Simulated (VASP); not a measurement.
# LiTmH4 (P-6m2) in VASP: single point with PBE

Aim: the single point of LiTmH4 with PBE.

All numbers are computed with VASP 6.6.1; they aren't measurements. Logs are shortened: lines on timing, memory, paths and dates and some standing lists are left out, and cuts for length are marked.

### 1 The cell of the first run

It takes space group P-6m2 (No. 187, hexagonal). Conventional cell: a = 4.860 Å, b = 4.860 Å, c = 3.226 Å, α = 90.00°, β = 90.00°, γ = 120.00°. Within 3.7 Å of Li (site symmetry -6m2) lie 3 Tm at 2.81 Å and 15 H at 2.81 to 2.92 Å and 2 Li at 3.23 Å. Tm (site symmetry -6m2) has 9 H at 2.11 to 2.81 Å and 3 Li at 2.81 Å within 2.9 Å. Within 2.9 Å of H (site symmetry -6m2) lie 6 H at 2.16 Å and 3 Li at 2.81 Å and 3 Tm at 2.81 Å. H (site symmetry mm2) has 2 Tm at 2.11 Å and 6 H at 2.16 to 2.49 Å within 2.8 Å.

The cell was built from a structure type or drawn by symmetry, and may not be a known phase.

### 2 Single point, PBE

INCAR reads:

```
SYSTEM = LiTmH4
  PREC = Accurate
  ENCUT = 750
  EDIFF = 1E-6
  ISMEAR = 0
  SIGMA = 0.15
  LREAL = .False.
  LASPH = .True.
  NELM = 200
  ALGO = Normal
  ISIF = 2
  LWAVE = .False.
  LCHARG = .True.
  GGA = PE
  LELF = .True.
  LVHAR = .True.
  NBANDS = 17
  GGA_COMPAT = .False.
  LMAXMIX = 6
```

KPOINTS reads:

```
Automatic mesh
0
Gamma
  3 3 4
  0 0 0
```

POSCAR reads:

```
LiTmH4
1.0
    4.8599017332      0.0000000000      0.0000000000
   -2.4299508666      4.2087983609      0.0000000000
    0.0000000000      0.0000000000      3.2259990749
Li Tm H
1 1 4
Direct
    0.6666666667      0.3333333333      0.0000000000
    0.0000000000      0.0000000000      0.0000000000
    0.3333333333      0.6666666667      0.0000000000
    0.6755477909      0.8377738954      0.5000000000
    0.1622261046      0.8377738954      0.5000000000
    0.1622261046      0.3244522091      0.5000000000
```

Potentials or basis: VASP PAW PBE potentials, release 64 (Li_sv, Tm_3, H), 4f in core.

Command:

```
> cat potpaw_PBE.64/Li_sv/POTCAR potpaw_PBE.64/Tm_3/POTCAR potpaw_PBE.64/H/POTCAR > POTCAR
> mpirun -np 1 vasp_std > vasp.out
```

OUTCAR:

```text
SYSTEM = LiTmH4
   PREC = Accurate
   ENCUT = 750
   EDIFF = 1E-6
   ISMEAR = 0
   LREAL = .False.
   LASPH = .True.
   NELM = 200
   ISIF = 2
   GGA = PE

 ion  position               nearest neighbor table
   1  0.667  0.333  0.000-   2 2.81   2 2.81   2 2.81
   2  0.000  0.000  0.000-   4 2.11   4 2.11   6 2.11   6 2.11   5 2.11   5 2.11   1 2.81   1 2.81
                             1 2.81
   3  0.333  0.667  0.000-
   4  0.676  0.838  0.500-   2 2.11   2 2.11
   5  0.162  0.838  0.500-   2 2.11   2 2.11
   6  0.162  0.324  0.500-   2 2.11   2 2.11

  LATTYP: Found a hexagonal cell.
 ALAT       =     4.8599017332
 C/A-ratio  =     0.6637992396

  Lattice vectors:

 A1 = (   4.8599017332,   0.0000000000,   0.0000000000)
 A2 = (  -2.4299508666,   4.2087983609,   0.0000000000)
 A3 = (   0.0000000000,   0.0000000000,   3.2259990749)

Analysis of symmetry for initial positions (statically):
=====================================================================
 Subroutine PRICEL returns:
 Original cell was already a primitive cell.

 Routine SETGRP: Setting up the symmetry group for a
 hexagonal supercell.

 Subroutine GETGRP returns: Found 12 space group operations
 (whereof 12 operations were pure point group operations)
 out of a pool of 24 trial point group operations.

The static configuration has the point symmetry D_3h.

Analysis of symmetry for dynamics (positions and initial velocities):
=====================================================================
 Subroutine PRICEL returns:
 Original cell was already a primitive cell.

 Routine SETGRP: Setting up the symmetry group for a
 hexagonal supercell.

 Subroutine GETGRP returns: Found 12 space group operations
 (whereof 12 operations were pure point group operations)
 out of a pool of 24 trial point group operations.

The dynamic configuration has the point symmetry D_3h.

 Subroutine INISYM returns: Found 12 space group operations
 (whereof 12 operations are pure point group operations),
 and found     1 'primitive' translations

----------------------------------------------------------------------------------------

                                     Primitive cell

  volume of cell :      65.9857

  direct lattice vectors                    reciprocal lattice vectors
     4.859901733  0.000000000  0.000000000     0.205765477  0.118798754  0.000000000
    -2.429950867  4.208798361  0.000000000     0.000000000  0.237597507  0.000000000
     0.000000000  0.000000000  3.225999075     0.000000000  0.000000000  0.309981490

  length of vectors
     4.859901733  4.859901733  3.225999075     0.237597507  0.237597507  0.309981490

  position of ions in fractional coordinates (direct lattice)
     0.666666667  0.333333333  0.000000000
     0.000000000  0.000000000  0.000000000
     0.333333333  0.666666667  0.000000000
     0.675547791  0.837773895  0.500000000
     0.162226105  0.837773895  0.500000000
     0.162226105  0.324452209  0.500000000

  ion indices of the primitive-cell ions
   primitive index   ion index
                 1           1
                 2           2
                 3           3
                 4           4
                 5           5
                 6           6

----------------------------------------------------------------------------------------

 KPOINTS: Automatic mesh

Automatic generation of k-mesh.
 Grid dimensions read from file:
 generate k-points for:    3    3    4

 Generating k-lattice:

  Cartesian coordinates                     Fractional coordinates (reciprocal lattice)
     0.068588492  0.039599585  0.000000000     0.333333333  0.000000000  0.000000000
     0.000000000  0.079199169  0.000000000     0.000000000  0.333333333  0.000000000
     0.000000000  0.000000000  0.077495373     0.000000000  0.000000000  0.250000000

  Length of vectors
     0.079199169  0.079199169  0.077495373

  Shift w.r.t. Gamma in fractional coordinates (k-lattice)
     0.000000000  0.000000000  0.000000000

 Subroutine IBZKPT returns following result:
 ===========================================

 Found      9 irreducible k-points:

 Following reciprocal coordinates:
            Coordinates               Weight
  0.000000  0.000000  0.000000      1.000000
  0.333333 -0.000000  0.000000      6.000000
  0.333333  0.333333  0.000000      2.000000
  0.000000  0.000000  0.250000      2.000000
  0.333333 -0.000000  0.250000     12.000000
  0.333333  0.333333  0.250000      4.000000
  0.000000  0.000000  0.500000      1.000000
  0.333333 -0.000000  0.500000      6.000000
  0.333333  0.333333  0.500000      2.000000
   k-points           NKPTS =      9   k-points in BZ     NKDIM =      9   number of bands    NBANDS=     17
   number of dos      NEDOS =    301   number of ions     NIONS =      6
   total plane-waves  NPLWV =  69120
   dimension x,y,z NGX =    48 NGY =   48 NGZ =   30
   dimension x,y,z NGXF=    96 NGYF=   96 NGZF=   60
   ions per type =               1   1   4
   NGX,Y,Z   is equivalent  to a cutoff of  16.42, 16.42, 15.46 a.u.
   NGXF,Y,Z  is equivalent  to a cutoff of  32.84, 32.84, 30.92 a.u.
 SYSTEM =  LiTmH4
   PREC   = accura    normal or accurate (medium, high low for compatibility)
   ISTART =      0    job   : 0-new  1-cont  2-samecut
   ICHARG =      2    charge: 1-file 2-atom 10-const
   ISPIN  =      1    spin polarized calculation?
   LNONCOLLINEAR =      F non collinear calculations
   LSORBIT =      F    spin-orbit coupling
   LASPH  =      T    aspherical Exc in radial PAW
   ENCUT  =  750.0 eV  55.12 Ry    7.42 a.u.  10.85 10.85  7.20*2*pi/ulx,y,z
   NELM   =    200;   NELMIN=  2; NELMDL= -5     # of ELM steps
   EDIFF  = 0.1E-05   stopping-criterion for ELM
   LREAL  =      F    real-space projection
[... 7 lines left out ...]
   TEBEG  =    0.0;   TEEND  =   0.0 temperature during run
   PSTRESS=    0.0 pullay stress
   NELECT =      16.0000    total number of electrons
   NUPDOWN=      -1.0000    fix difference up-down
   EMIN   =  10.00;   EMAX   =-10.00  energy-range for DOS
   EFERMI =   0.00;   METHOD = LEGACY
   ISMEAR =     0;   SIGMA  =   0.15  broadening in eV -4-tet -1-fermi 0-gaus
   EFERMI_NEDOS =   21; number of points for ismear=-14 and -15
   IALGO  =     38    algorithm
   IMIX   =      4    mixing-type and parameters
     AMIX     =   0.40;   BMIX     =  1.00
     AMIX_MAG =   1.60;   BMIX_MAG =  1.00
  volume/ion in A,a.u.               =      11.00        74.22
  Fermi-wavevector in a.u.,A,eV,Ry     =   1.020857  1.929140 14.179296  1.042149
  Thomas-Fermi vector in A             =   2.154450
   LORBIT       =      0    0 simple, 1 ext, 2 COOP (PROOUT), +10 PAW based schemes
   GGA     = PE    functional components
   LHFCALC =     F    Hartree Fock is set to
   AEXX    =    0.0000 exact exchange contribution
   IVDW    =     0    specifies the selected vdW correction
   LEPSILON=     F    determine dielectric tensor
   LRPA    =     F    only Hartree local field effects (RPA)
 non-spin polarized calculation
 Gauss-broadening in eV      SIGMA  =   0.15
  energy-cutoff  :      750.00
  volume of cell :       65.99
 maximum number of plane-waves:      3117
 NGX is ok and might be reduce to    48
   NGX = 21   NGY = 21   NGZ = 15

 number of electron      16.0000002 magnetization

 Free energy of the ion-electron system (eV)
  ---------------------------------------------------
  ext. energy  EPLUGINS =         0.00000000
  ---------------------------------------------------
  free energy    TOTEN  =       -18.22293274 eV

  energy without entropy =      -18.21967007  energy(sigma->0) =      -18.22130141

 E-fermi :   1.4923     XC(G=0):  -8.7983

 val. band max:        1.3263165882   @ k =   0.3333   0.3333   0.0000
 cond. band min:       1.7416894255   @ k =   0.3333  -0.0000   0.2500
 fundamental gap:      0.4153728373
 Fermi energy:         1.4923102680

 k-point     1 :       0.0000    0.0000    0.0000
  band No.  band energies     occupation
      1     -47.1185      2.00000
      2     -23.8949      2.00000
      3     -23.8949      2.00000
      4     -23.0978      2.00000
      5      -6.1298      2.00000
      6      -0.4753      2.00000
[... 9 lines left out ...]
     16      10.1122      0.00000
     17      10.2311      0.00000

 k-point     2 :       0.3333   -0.0000    0.0000
  band No.  band energies     occupation
      1     -47.1187      2.00000
      2     -23.9044      2.00000
      3     -23.8980      2.00000
      4     -23.0972      2.00000
      5      -5.3601      2.00000
      6      -2.7527      2.00000
[... 9 lines left out ...]
     16       9.6657      0.00000
     17      10.7491      0.00000

 k-point     3 :       0.3333    0.3333    0.0000
  band No.  band energies     occupation
      1     -47.1187      2.00000
      2     -23.9068      2.00000
      3     -23.9018      2.00000
      4     -23.0969      2.00000
      5      -4.2920      2.00000
      6      -4.0221      2.00000
[... 9 lines left out ...]
     16       9.2503      0.00000
     17      10.6840      0.00000

 k-point     4 :       0.0000    0.0000    0.2500
  band No.  band energies     occupation
      1     -47.1171      2.00000
      2     -23.8492      2.00000
      3     -23.8492      2.00000
      4     -23.4590      2.00000
      5      -5.0114      2.00000
      6      -0.8300      2.00000
[... 9 lines left out ...]
     16       9.1025      0.00000
     17       9.1026      0.00000

 k-point     5 :       0.3333   -0.0000    0.2500
  band No.  band energies     occupation
      1     -47.1172      2.00000
      2     -23.8574      2.00000
      3     -23.8520      2.00000
      4     -23.4574      2.00000
      5      -4.3322      2.00000
      6      -2.1619      2.00000
[... 9 lines left out ...]
     16       9.4174      0.00000
     17      10.1862      0.00000

 k-point     6 :       0.3333    0.3333    0.2500
  band No.  band energies     occupation
      1     -47.1173      2.00000
      2     -23.8597      2.00000
      3     -23.8551      2.00000
      4     -23.4567      2.00000
      5      -3.5552      2.00000
      6      -2.9078      2.00000
[... 9 lines left out ...]
     16       9.0404      0.00000
     17       9.5767      0.00000

 k-point     7 :       0.0000    0.0000    0.5000
  band No.  band energies     occupation
      1     -47.1157      2.00000
      2     -23.8028      2.00000
      3     -23.8028      2.00000
      4     -23.7963      2.00000
      5      -2.7796      2.00000
      6      -1.9295      2.00000
[... 9 lines left out ...]
     16       9.0854      0.00000
     17       9.6022      0.00000

 k-point     8 :       0.3333   -0.0000    0.5000
  band No.  band energies     occupation
      1     -47.1158      2.00000
      2     -23.8098      2.00000
      3     -23.8053      2.00000
      4     -23.7939      2.00000
      5      -2.8994      2.00000
      6      -1.5979      2.00000
[... 9 lines left out ...]
     16       8.1573      0.00000
     17      10.2989      0.00000

 k-point     9 :       0.3333    0.3333    0.5000
  band No.  band energies     occupation
      1     -47.1159      2.00000
      2     -23.8120      2.00000
      3     -23.8079      2.00000
      4     -23.7928      2.00000
      5      -2.7812      2.00000
      6      -2.1209      2.00000
[... 9 lines left out ...]
     16       9.9167      0.00000
     17      10.0815      0.00000

------------------------ aborting loop because EDIFF is reached ----------------------------------------

  FORCE on cell =-STRESS in cart. coord.  units (eV):
  Direction    XX          YY          ZZ          XY          YZ          ZX
  --------------------------------------------------------------------------------------
  -------------------------------------------------------------------------------------
  Total        0.1515975      0.1515975      0.2353650      0.0000000     -0.0000000      0.0000000
  in kB        3.6808889      3.6808889      5.7148213      0.0000000     -0.0000000      0.0000000
  external PRESSURE =       4.3588664 kB  Pullay stress =       0.0000000 kB

 VOLUME and BASIS-vectors are now :
 -----------------------------------------------------------------------------
  energy-cutoff  :      750.00
  volume of cell :       65.99
      direct lattice vectors                 reciprocal lattice vectors
     4.859901733  0.000000000  0.000000000     0.205765477  0.118798754  0.000000000
    -2.429950867  4.208798361  0.000000000     0.000000000  0.237597507  0.000000000
     0.000000000  0.000000000  3.225999075     0.000000000  0.000000000  0.309981490

 POSITION                                       TOTAL-FORCE (eV/Angst)
 -----------------------------------------------------------------------------------
      2.42995      1.40293      0.00000        -0.000000     -0.000000     -0.000000
      0.00000      0.00000      0.00000        -0.000000     -0.000000     -0.000000
     -0.00000      2.80587      0.00000        -0.000000     -0.000000     -0.000000
      1.24735      3.52602      1.61300        -0.025456     -0.014697      0.000000
     -1.24735      3.52602      1.61300         0.025456     -0.014697      0.000000
      0.00000      1.36555      1.61300        -0.000000      0.029394     -0.000000
 -----------------------------------------------------------------------------------
    total drift:                               -0.000000      0.000000      0.000000

  FREE ENERGIE OF THE ION-ELECTRON SYSTEM (eV)
  ---------------------------------------------------
  free  energy   TOTEN  =       -18.2229327374 eV

  energy  without entropy=      -18.2196700735  energy(sigma->0) =      -18.22130141
```

Run time: 39 s. Hardware: 1 thread of Intel Xeon Platinum 8488C (Sapphire Rapids), shared host; peak memory 0.25 GiB.

What came out:

```
Free energy            : -18.2229 eV
Pressure               : 0.4 GPa
Largest force          : 0.029 eV/Å
Band gap on the k mesh : 0.42 eV (least direct gap 0.94 eV)
```

Forces in eV/Å, atoms in the order of the input:
```
Li   0.000  0.000  0.000
Tm   0.000  0.000  0.000
H    0.000  0.000  0.000
H   -0.025 -0.015  0.000
H    0.025 -0.015  0.000
H    0.000  0.029  0.000
```

Caveat: the k points lie up to 0.50 Å⁻¹ apart; spin-orbit coupling is left out, which moves the levels of the heavy elements; an odd mesh through Γ misses points on the zone boundary, where band edges can lie; the 4f electrons are frozen in the core, so they carry no moment and show no levels.
